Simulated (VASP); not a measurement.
# Hg2O (P6/mmm) in VASP: relaxation of cell and atoms with PBE

Aim: the relaxation of cell and atoms of Hg2O with PBE.

All numbers are computed with VASP 6.6.1; they aren't measurements. Logs are shortened: lines on timing, memory, paths and dates and some standing lists are left out, and cuts for length are marked.

## 1. The cell of the first run

Symmetry: P6/mmm, No. 191, hexagonal system. The conventional cell has a = 4.455 Å, b = 4.455 Å, c = 4.400 Å, α = 90.00°, β = 90.00°, γ = 120.00°. Hg (site symmetry -6m2) has 3 Hg at 2.57 Å and 6 O at 3.38 Å within 3.4 Å. Within 4.5 Å of O (site symmetry 6/mmm) lie 12 Hg at 3.38 Å and 8 O at 4.40 to 4.45 Å.

The cell was generated, and may not be a known phase.

## 2. Relaxation of cell and atoms, PBE

The input, INCAR:

```
SYSTEM = Hg2O
  PREC = Accurate
  ENCUT = 600
  EDIFF = 1E-7
  ISMEAR = 0
  SIGMA = 0.15
  LREAL = .False.
  LASPH = .True.
  NELM = 120
  ALGO = Normal
  ISIF = 3
  LWAVE = .False.
  LCHARG = .False.
  GGA = PE
  IBRION = 2
  NSW = 36
  EDIFFG = -0.08
  GGA_COMPAT = .False.
  NELMIN = 4
```

The input, KPOINTS:

```
Automatic mesh
0
Gamma
  4 4 3
  0 0 0
```

The input, POSCAR:

```
Hg2O
1.0
    4.4549966900      0.0000000000      0.0000000000
   -2.2274983400      3.8581403100      0.0000000000
    0.0000000000      0.0000000000      4.4000960300
Hg O
2 1
Direct
    0.3333333300      0.6666666700      0.5000000000
    0.6666666700      0.3333333300      0.5000000000
    0.0000000000      0.0000000000      0.0000000000
```

Potentials or basis: VASP PAW PBE potentials, release 64 (Hg, O).

Launch:

```sh
$ cat potpaw_PBE.64/Hg/POTCAR potpaw_PBE.64/O/POTCAR > POTCAR
$ mpirun -np 1 vasp_std > vasp.out
```

OUTCAR:

```text
SYSTEM = Hg2O
   PREC = Accurate
   ENCUT = 600
   EDIFF = 1E-7
   ISMEAR = 0
   LREAL = .False.
   LASPH = .True.
   NELM = 120
   ISIF = 3
   GGA = PE
   IBRION = 2
   NSW = 36
   EDIFFG = -0.08
   NELMIN = 4

 ion  position               nearest neighbor table
   1  0.333  0.667  0.500-   2 2.57   2 2.57   2 2.57
   2  0.667  0.333  0.500-   1 2.57   1 2.57   1 2.57
   3  0.000  0.000  0.000-

  LATTYP: Found a hexagonal cell.
 ALAT       =     4.4549966900
 C/A-ratio  =     0.9876766104

  Lattice vectors:

 A1 = (   4.4549966900,   0.0000000000,   0.0000000000)
 A2 = (  -2.2274983400,   3.8581403100,   0.0000000000)
 A3 = (   0.0000000000,   0.0000000000,   4.4000960300)

Analysis of symmetry for initial positions (statically):
=====================================================================
 Subroutine PRICEL returns:
 Original cell was already a primitive cell.

 Routine SETGRP: Setting up the symmetry group for a
 hexagonal supercell.

 Subroutine GETGRP returns: Found 24 space group operations
 (whereof 24 operations were pure point group operations)
 out of a pool of 24 trial point group operations.

The static configuration has the point symmetry D_6h.

Analysis of symmetry for dynamics (positions and initial velocities):
=====================================================================
 Subroutine PRICEL returns:
 Original cell was already a primitive cell.

 Routine SETGRP: Setting up the symmetry group for a
 hexagonal supercell.

 Subroutine GETGRP returns: Found 24 space group operations
 (whereof 24 operations were pure point group operations)
 out of a pool of 24 trial point group operations.

The dynamic configuration has the point symmetry D_6h.

 Subroutine INISYM returns: Found 24 space group operations
 (whereof 24 operations are pure point group operations),
 and found     1 'primitive' translations

----------------------------------------------------------------------------------------

                                     Primitive cell

  volume of cell :      75.6289

  direct lattice vectors                    reciprocal lattice vectors
     4.454996690  0.000000000  0.000000000     0.224467058  0.129596116  0.000000000
    -2.227498340  3.858140310  0.000000000     0.000000000  0.259192232  0.000000000
     0.000000000  0.000000000  4.400096030     0.000000000  0.000000000  0.227267767

  length of vectors
     4.454996690  4.454996690  4.400096030     0.259192232  0.259192232  0.227267767

  position of ions in fractional coordinates (direct lattice)
     0.333333330  0.666666670  0.500000000
     0.666666670  0.333333330  0.500000000
     0.000000000  0.000000000  0.000000000

  ion indices of the primitive-cell ions
   primitive index   ion index
                 1           1
                 2           2
                 3           3

----------------------------------------------------------------------------------------

 KPOINTS: Automatic mesh

Automatic generation of k-mesh.
 Grid dimensions read from file:
 generate k-points for:    4    4    3

 Generating k-lattice:

  Cartesian coordinates                     Fractional coordinates (reciprocal lattice)
     0.056116764  0.032399029  0.000000000     0.250000000  0.000000000  0.000000000
     0.000000000  0.064798058  0.000000000     0.000000000  0.250000000  0.000000000
     0.000000000  0.000000000  0.075755922     0.000000000  0.000000000  0.333333333

  Length of vectors
     0.064798058  0.064798058  0.075755922

  Shift w.r.t. Gamma in fractional coordinates (k-lattice)
     0.000000000  0.000000000  0.000000000

 Subroutine IBZKPT returns following result:
 ===========================================

 Found      8 irreducible k-points:

 Following reciprocal coordinates:
            Coordinates               Weight
  0.000000  0.000000  0.000000      1.000000
  0.250000  0.000000  0.000000      6.000000
  0.500000  0.000000  0.000000      3.000000
  0.250000  0.250000  0.000000      6.000000
  0.000000  0.000000  0.333333      2.000000
  0.250000  0.000000  0.333333     12.000000
  0.500000  0.000000  0.333333      6.000000
  0.250000  0.250000  0.333333     12.000000
   k-points           NKPTS =      8   k-points in BZ     NKDIM =      8   number of bands    NBANDS=     19
   number of dos      NEDOS =    301   number of ions     NIONS =      3
   total plane-waves  NPLWV =  46656
   dimension x,y,z NGX =    36 NGY =   36 NGZ =   36
   dimension x,y,z NGXF=    72 NGYF=   72 NGZF=   72
   ions per type =               2   1
   NGX,Y,Z   is equivalent  to a cutoff of  13.43, 13.43, 13.60 a.u.
   NGXF,Y,Z  is equivalent  to a cutoff of  26.87, 26.87, 27.20 a.u.
 SYSTEM =  Hg2O
   PREC   = accura    normal or accurate (medium, high low for compatibility)
   ISTART =      0    job   : 0-new  1-cont  2-samecut
   ICHARG =      2    charge: 1-file 2-atom 10-const
   ISPIN  =      1    spin polarized calculation?
   LNONCOLLINEAR =      F non collinear calculations
   LSORBIT =      F    spin-orbit coupling
   LASPH  =      T    aspherical Exc in radial PAW
   ENCUT  =  600.0 eV  44.10 Ry    6.64 a.u.   8.90  8.90  8.79*2*pi/ulx,y,z
   NELM   =    120;   NELMIN=  4; NELMDL= -5     # of ELM steps
   EDIFF  = 0.1E-06   stopping-criterion for ELM
   LREAL  =      F    real-space projection
   EDIFFG = -.8E-01   stopping-criterion for IOM
   NSW    =     36    number of steps for IOM
   IBRION =      2    ionic relax: 0-MD 1-quasi-New 2-CG
   NFREE  =      1    steps in history (QN), initial steepest desc. (CG)
   ISIF   =      3    stress and relaxation
   ISYM   =      2    0-nonsym 1-usesym 2-fastsym
   POTIM  = 0.5000    time-step for ionic-motion
   TEBEG  =    0.0;   TEEND  =   0.0 temperature during run
   PSTRESS=    0.0 pullay stress
   NELECT =      30.0000    total number of electrons
   NUPDOWN=      -1.0000    fix difference up-down
   EMIN   =  10.00;   EMAX   =-10.00  energy-range for DOS
   EFERMI =   0.00;   METHOD = LEGACY
   ISMEAR =     0;   SIGMA  =   0.15  broadening in eV -4-tet -1-fermi 0-gaus
   EFERMI_NEDOS =   21; number of points for ismear=-14 and -15
   IALGO  =     38    algorithm
   IMIX   =      4    mixing-type and parameters
     AMIX     =   0.40;   BMIX     =  1.00
     AMIX_MAG =   1.60;   BMIX_MAG =  1.00
  volume/ion in A,a.u.               =      25.21       170.12
  Fermi-wavevector in a.u.,A,eV,Ry     =   1.202872  2.273098 19.686282  1.446901
  Thomas-Fermi vector in A             =   2.338641
   LORBIT       =      0    0 simple, 1 ext, 2 COOP (PROOUT), +10 PAW based schemes
   GGA     = PE    functional components
   LHFCALC =     F    Hartree Fock is set to
   AEXX    =    0.0000 exact exchange contribution
   IVDW    =     0    specifies the selected vdW correction
   LEPSILON=     F    determine dielectric tensor
   LRPA    =     F    only Hartree local field effects (RPA)
 conjugate gradient relaxation of ions
 non-spin polarized calculation
 Gauss-broadening in eV      SIGMA  =   0.15
  energy-cutoff  :      600.00
  volume of cell :       75.63
 maximum number of plane-waves:      2543
 NGX is ok and might be reduce to    36

--------------------------------------- Ionic step        1  -------------------------------------------

 number of electron      29.9999996 magnetization

 Free energy of the ion-electron system (eV)
  ---------------------------------------------------
  ext. energy  EPLUGINS =         0.00000000
  ---------------------------------------------------
  free energy    TOTEN  =        -2.59215185 eV

  energy without entropy =       -2.53993600  energy(sigma->0) =       -2.56604392

------------------------ aborting loop because EDIFF is reached ----------------------------------------

  FORCE on cell =-STRESS in cart. coord.  units (eV):
  Direction    XX          YY          ZZ          XY          YZ          ZX
  --------------------------------------------------------------------------------------
  -------------------------------------------------------------------------------------
  Total        4.3551676      4.3551676     -3.9594576      0.0000000     -0.0000000      0.0000000
  in kB       92.2630691     92.2630692    -83.8800579      0.0000001     -0.0000000      0.0000000
  external PRESSURE =      33.5486935 kB  Pullay stress =       0.0000000 kB
[... 92 lines left out ...]
  FREE ENERGIE OF THE ION-ELECTRON SYSTEM (eV)
  ---------------------------------------------------
  free  energy   TOTEN  =        -2.9748464833 eV

  energy  without entropy=       -2.9141068728  energy(sigma->0) =       -2.94447668

 E-fermi :  -0.4098     XC(G=0):  -9.1976

 val. band max:       -0.4692349698   @ k =   0.2500   0.0000   0.3333
 cond. band min:      -0.3854657882   @ k =   0.2500   0.2500   0.3333
 fundamental gap:      0.0837691816
 Fermi energy:        -0.4098328672

 k-point     1 :       0.0000    0.0000    0.0000
  band No.  band energies     occupation
      1     -15.5110      2.00000
      2      -7.6536      2.00000
      3      -7.0190      2.00000
      4      -7.0190      2.00000
      5      -6.7395      2.00000
      6      -6.7395      2.00000
[... 11 lines left out ...]
     18       4.0757      0.00000
     19       5.9038      0.00000
[... 137 lines left out ...]
      3      -7.3863      2.00000
      4      -7.3493      2.00000
      5      -6.9898      2.00000
      6      -6.6460      2.00000
[... 11 lines left out ...]
     18       3.7648      0.00000
     19       5.0721      0.00000

[... ionic steps 4 to 10 ...]

--------------------------------------- Ionic step       11  -------------------------------------------

 number of electron      30.0000006 magnetization

------------------------ aborting loop because EDIFF is reached ----------------------------------------

  FORCE on cell =-STRESS in cart. coord.  units (eV):
  Direction    XX          YY          ZZ          XY          YZ          ZX
  --------------------------------------------------------------------------------------
  -------------------------------------------------------------------------------------
  Total        0.5257759      0.5257759      0.5637772      0.0000000     -0.0000000      0.0000000
  in kB       14.5457206     14.5457206     15.5970356      0.0000000     -0.0000000      0.0000000
  external PRESSURE =      14.8961589 kB  Pullay stress =       0.0000000 kB
[... 59 lines left out ...]
  energy  without entropy=       -3.5819558369  energy(sigma->0) =       -3.60302634

--------------------------------------- Ionic step       13  -------------------------------------------

 number of electron      30.0000008 magnetization

 Free energy of the ion-electron system (eV)
  ---------------------------------------------------
  ext. energy  EPLUGINS =         0.00000000
  ---------------------------------------------------
  free energy    TOTEN  =        -3.63760227 eV

  energy without entropy =       -3.59843716  energy(sigma->0) =       -3.61801972

 E-fermi :   1.0518     XC(G=0): -10.5486

 val. band max:        0.9553608635   @ k =   0.5000   0.0000   0.0000
 cond. band min:       1.0823579644   @ k =   0.5000   0.0000   0.3333
 fundamental gap:      0.1269971009
 Fermi energy:         1.0517862231

 k-point     1 :       0.0000    0.0000    0.0000
  band No.  band energies     occupation
      1     -14.9386      2.00000
      2      -7.0411      2.00000
      3      -6.5807      2.00000
      4      -5.6050      2.00000
      5      -5.4372      2.00000
      6      -5.4372      2.00000
[... 11 lines left out ...]
     18       3.7094      0.00000
     19       9.8460      0.00000
[... 182 lines left out ...]
  FREE ENERGIE OF THE ION-ELECTRON SYSTEM (eV)
  ---------------------------------------------------
  free  energy   TOTEN  =        -3.6376022720 eV

  energy  without entropy=       -3.5984371585  energy(sigma->0) =       -3.61801972

 reached required accuracy - stopping structural energy minimisation
```

It took 3.4 min on 1 thread of Intel Xeon 8481C, shared host; peak memory 0.22 GiB.

What came out:

| Quantity | Value |
| --- | --- |
| Free energy | -3.6376 eV |
| Relaxed volume | 19.74 Å³/atom |
| Relaxed cell | a = 4.973 Å, b = 4.973 Å, c = 2.765 Å, α = 90.00°, β = 90.00°, γ = 120.00° |
| Space group after relaxing (to 0.1 Å) | P6/mmm (No. 191) |
| Energy gained by relaxing | 348.5 meV/atom |
| Ionic steps | 13 |
| Pressure after relaxing | 0.0 GPa |
| Band gap on the k mesh | zero (bands 15 and 16 overlap by 0.16 eV) |

Stress tensor (GPa, compression positive):
```
 0.25  0.00  0.00
 0.00  0.25  0.00
 0.00  0.00 -0.42
```

Step by step:
| step | energy change (eV) | largest force (eV/Å) | pressure (GPa) | volume (Å³) |
| --- | --- | --- | --- | --- |
| 1 | 0.0000 | 0.0000 | 3.35 | 75.63 |
| 2 | -0.3829 | 0.0000 | -3.49 | 81.08 |
| 3 | -0.3827 | 0.0000 | -3.44 | 81.02 |
| 4 | -0.5465 | 0.0000 | -3.34 | 75.51 |
| 5 | -0.8743 | 0.0000 | 0.51 | 59.68 |
| 6 | -0.8791 | 0.0000 | 2.92 | 56.71 |
| 7 | -0.8809 | 0.0000 | 1.72 | 58.04 |
| 8 | -0.9420 | 0.0000 | 0.53 | 58.16 |
| 9 | -0.7642 | 0.0000 | 6.53 | 57.31 |
| 10 | -0.9683 | 0.0000 | 0.43 | 58.16 |
| 11 | -1.0396 | 0.0000 | 1.49 | 57.91 |
| 12 | -1.0319 | 0.0000 | -1.87 | 61.31 |
| 13 | -1.0455 | 0.0000 | 0.03 | 59.22 |

Final structure:
```
CELL_PARAMETERS angstrom
4.97346 0.00000 0.00000
-2.48673 4.30714 0.00000
0.00000 0.00000 2.76459
ATOMIC_POSITIONS crystal
Hg 0.33333 0.66667 0.50000
Hg 0.66667 0.33333 0.50000
O 0.00000 0.00000 0.00000
```

Levels at points of the mesh, in eV from the Fermi level:
| k point | band 11 | band 12 | band 13 | band 14 | band 15 | band 16 | band 17 | band 18 | band 19 |
| --- | --- | --- | --- | --- | --- | --- | --- | --- | --- |
| (0.00, 0.00, 0.00) | -5.01 | -5.01 | -1.18 | -1.18 | 0.19 | 1.05 | 2.66 | 2.66 | 8.79 |
| (0.50, 0.00, 0.00) | -4.96 | -4.52 | -3.13 | -2.15 | -0.10 | 0.22 | 3.14 | 4.99 | 10.00 |

Caveat: the k points lie up to 0.76 Å⁻¹ apart in the final cell; the volume moved by over 15 % at a fixed basis, so the end points are rough; semilocal functionals underestimate gaps, and a narrow one can read as zero; spin-orbit coupling is left out, which moves the levels of the heavy elements.

The gap in the log of VASP goes by the Fermi energy; the results here count the filled bands.